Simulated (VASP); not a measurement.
Re, 2 atoms in the cell. It takes space group P6_3/mmc (No. 194, hexagonal). Conventional cell: a = 2.765 Å, b = 2.765 Å, c = 4.474 Å, α = 90.00°, β = 90.00°, γ = 120.00°. Within 3.6 Å of Re (site symmetry -6m2) lie 12 Re at 2.75 to 2.77 Å. 

```yaml
Program: VASP 6.6.1
Task: single point
Functional: PBE
Potentials_or_basis: VASP PAW PBE potentials, release 64 (Re)
Cutoff: 600 eV
k_mesh: 1 × 6 × 6, shifted
Occupations: gaussian, width 0.1 eV
Spin: no spin polarisation
Dipole_correction: no
Further_INCAR_settings: ALGO = Normal; EDIFF = 1e-06; NBANDS = 14; ISYM = 0
```

Potentials or basis: VASP PAW PBE potentials, release 64 (Re).

The run is started by

```sh
$ cat potpaw_PBE.64/Re/POTCAR > POTCAR
$ mpirun -np 1 vasp_std > vasp.out
```

Hardware: 1 thread of Intel(R) Xeon(R) Platinum 8259CL CPU @ 2.50GHz (Skylake/Cascade Lake), with other jobs on the host.

Estimate the wall time of this run.

Wall time 12 s on 1 thread of Intel(R) Xeon(R) Platinum 8259CL CPU @ 2.50GHz (Skylake/Cascade Lake), on a shared host, peak memory 0.15 GiB. Counts: scf iterations 13, k points 18.
